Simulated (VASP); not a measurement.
# Au (Fm-3m) in VASP: single point with PBEsol

Aim: the single point of Au with PBEsol.

Everything below comes from runs of VASP 6.6.1. Logs are shortened: lines on timing, memory, paths and dates and some standing lists are left out, and cuts for length are marked.

## Step 1: The cell of the first run

It takes space group Fm-3m (No. 225, cubic). Conventional cell: a = 4.082 Å, b = 4.082 Å, c = 4.082 Å, α = 90.00°, β = 90.00°, γ = 90.00°. Au (site symmetry m-3m) has 12 Au at 2.89 Å within 3.8 Å.

## Step 2: Single point, PBEsol

Contents of INCAR:

```
  PREC = Accurate
  ENCUT = 500
  EDIFF = 1E-6
  ISMEAR = -1
  SIGMA = 0.05
  LREAL = F
  LASPH = T
  NELM = 120
  ALGO = Normal
  ISIF = 2
  LWAVE = F
  LCHARG = F
  GGA = PS
  NBANDS = 12
  GGA_COMPAT = F
```

Contents of KPOINTS:

```
regular mesh
0
Gamma
  17 17 17
```

Contents of POSCAR:

```
Au
1.0
    0.0000000000      2.0408984851      2.0408984851
    2.0408984851      0.0000000000      2.0408984851
    2.0408984851      2.0408984851      0.0000000000
Au
1
Direct
    0.0000000000      0.0000000000      0.0000000000
```

Potentials or basis: VASP PAW PBE potentials, release 64 (Au).

On the command line:

```bash
> cat potpaw_PBE.64/Au/POTCAR > POTCAR
> mpirun -np 1 vasp_std > vasp.out
```

OUTCAR:

```text
PREC = Accurate
   ENCUT = 500
   EDIFF = 1E-6
   ISMEAR = -1
   LREAL = F
   LASPH = T
   NELM = 120
   ISIF = 2
   GGA = PS

 ion  position               nearest neighbor table
   1  0.000  0.000  0.000-

  LATTYP: Found a face centered cubic cell.
 ALAT       =     4.0817969702

  Lattice vectors:

 A1 = (   0.0000000000,   2.0408984851,   2.0408984851)
 A2 = (   2.0408984851,   0.0000000000,   2.0408984851)
 A3 = (   2.0408984851,   2.0408984851,   0.0000000000)

Analysis of symmetry for initial positions (statically):
=====================================================================
 Subroutine PRICEL returns:
 Original cell was already a primitive cell.

 Routine SETGRP: Setting up the symmetry group for a
 face centered cubic supercell.

 Subroutine GETGRP returns: Found 48 space group operations
 (whereof 48 operations were pure point group operations)
 out of a pool of 48 trial point group operations.

The static configuration has the point symmetry O_h .

Analysis of symmetry for dynamics (positions and initial velocities):
=====================================================================
 Subroutine PRICEL returns:
 Original cell was already a primitive cell.

 Routine SETGRP: Setting up the symmetry group for a
 face centered cubic supercell.

 Subroutine GETGRP returns: Found 48 space group operations
 (whereof 48 operations were pure point group operations)
 out of a pool of 48 trial point group operations.

The dynamic configuration has the point symmetry O_h .

 Subroutine INISYM returns: Found 48 space group operations
 (whereof 48 operations are pure point group operations),
 and found     1 'primitive' translations

----------------------------------------------------------------------------------------

                                     Primitive cell

  volume of cell :      17.0018

  direct lattice vectors                    reciprocal lattice vectors
     0.000000000  2.040898485  2.040898485    -0.244990137  0.244990137  0.244990137
     2.040898485  0.000000000  2.040898485     0.244990137 -0.244990137  0.244990137
     2.040898485  2.040898485  0.000000000     0.244990137  0.244990137 -0.244990137

  length of vectors
     2.886266317  2.886266317  2.886266317     0.424335365  0.424335365  0.424335365

  position of ions in fractional coordinates (direct lattice)
     0.000000000  0.000000000  0.000000000

  ion indices of the primitive-cell ions
   primitive index   ion index
                 1           1

[... 78 lines left out ...]
   ISYM   =      2    0-nonsym 1-usesym 2-fastsym
   POTIM  = 0.5000    time-step for ionic-motion
   TEBEG  =    0.0;   TEEND  =   0.0 temperature during run
   PSTRESS=    0.0 pullay stress
   NELECT =      11.0000    total number of electrons
   NUPDOWN=      -1.0000    fix difference up-down
   EMIN   =  10.00;   EMAX   =-10.00  energy-range for DOS
   EFERMI =   0.00;   METHOD = LEGACY
   ISMEAR =    -1;   SIGMA  =   0.05  broadening in eV -4-tet -1-fermi 0-gaus
   EFERMI_NEDOS =   21; number of points for ismear=-14 and -15
   IALGO  =     38    algorithm
   IMIX   =      4    mixing-type and parameters
     AMIX     =   0.40;   BMIX     =  1.00
     AMIX_MAG =   1.60;   BMIX_MAG =  1.00
  volume/ion in A,a.u.               =      17.00       114.73
  Fermi-wavevector in a.u.,A,eV,Ry     =   1.415927  2.675715 27.277646  2.004850
  Thomas-Fermi vector in A             =   2.537315
   LORBIT       =      0    0 simple, 1 ext, 2 COOP (PROOUT), +10 PAW based schemes
   GGA     = PS    functional components
   LHFCALC =     F    Hartree Fock is set to
   AEXX    =    0.0000 exact exchange contribution
   IVDW    =     0    specifies the selected vdW correction
   LEPSILON=     F    determine dielectric tensor
   LRPA    =     F    only Hartree local field effects (RPA)
 non-spin polarized calculation
  energy-cutoff  :      500.00
  volume of cell :       17.00
 maximum number of plane-waves:       445
 NGX is ok and might be reduce to    24

 number of electron      11.0000000 magnetization

 Free energy of the ion-electron system (eV)
  ---------------------------------------------------
  ext. energy  EPLUGINS =         0.00000000
  ---------------------------------------------------
  free energy    TOTEN  =        -3.92464895 eV

  energy without entropy =       -3.92154606  energy(sigma->0) =       -3.92309751

 E-fermi :   9.4326     XC(G=0): -12.8995

 val. band max:        9.4023400991   @ k =  -0.4118   0.1176   0.0000
 cond. band min:       9.4498568224   @ k =  -0.4706   0.1176   0.0588
 fundamental gap:      0.0475167233
 Fermi energy:         9.4325644757

 k-point     1 :       0.0000    0.0000    0.0000
  band No.  band energies     occupation
      1      -0.6287      2.00000
      2       4.6226      2.00000
      3       4.6226      2.00000
      4       4.6226      2.00000
      5       6.1583      2.00000
      6       6.1583      2.00000
      7      23.8144      0.00000
      8      27.8221      0.00000
      9      27.8221      0.00000
     10      27.8221      0.00000
     11      32.6970      0.00000
     12      37.3841      0.00000
[... 331 lines left out ...]
 k-point    24 :      -0.1176    0.0588    0.0000
  band No.  band energies     occupation
      1       0.1118      2.00000
      2       4.3823      2.00000
      3       4.8486      2.00000
      4       4.8749      2.00000
      5       5.9467      2.00000
      6       6.2288      2.00000
      7      24.3169      0.00000
      8      24.9266      0.00000
      9      27.6416      0.00000
     10      29.2527      0.00000
     11      31.7835      0.00000
     12      34.6796      0.00000

 [... further k-points ...]

------------------------ aborting loop because EDIFF is reached ----------------------------------------

  FORCE on cell =-STRESS in cart. coord.  units (eV):
  Direction    XX          YY          ZZ          XY          YZ          ZX
  --------------------------------------------------------------------------------------
  -------------------------------------------------------------------------------------
  Total       -0.0284553     -0.0284553     -0.0284553      0.0000000      0.0000000     -0.0000000
  in kB       -2.6815090     -2.6815090     -2.6815090      0.0000000      0.0000000     -0.0000000
  external PRESSURE =      -2.6815090 kB  Pullay stress =       0.0000000 kB

 VOLUME and BASIS-vectors are now :
 -----------------------------------------------------------------------------
  energy-cutoff  :      500.00
  volume of cell :       17.00
      direct lattice vectors                 reciprocal lattice vectors
     0.000000000  2.040898485  2.040898485    -0.244990137  0.244990137  0.244990137
     2.040898485  0.000000000  2.040898485     0.244990137 -0.244990137  0.244990137
     2.040898485  2.040898485  0.000000000     0.244990137  0.244990137 -0.244990137

 POSITION                                       TOTAL-FORCE (eV/Angst)
 -----------------------------------------------------------------------------------
      0.00000      0.00000      0.00000         0.000000      0.000000      0.000000
 -----------------------------------------------------------------------------------
    total drift:                               -0.000000      0.000000      0.000000

  FREE ENERGIE OF THE ION-ELECTRON SYSTEM (eV)
  ---------------------------------------------------
  free  energy   TOTEN  =        -3.9246489549 eV

  energy  without entropy=       -3.9215460573  energy(sigma->0) =       -3.92309751
```

Run time: 20 s. Hardware: 1 thread of Intel Xeon 8481C, shared host; peak memory 0.16 GiB.

What came out:

```yaml
Free_energy: -3.9246 eV
Pressure: -0.3 GPa
Band_gap_on_the_k_mesh: zero (an odd number of electrons rules out a gap without spin polarisation)
```

Caveat: the PAW data sets were made with another functional, which shifts forces and pressure a little; spin-orbit coupling is left out, which moves the levels of the heavy elements.

The gap in the log of VASP goes by the Fermi energy; the results here count the filled bands.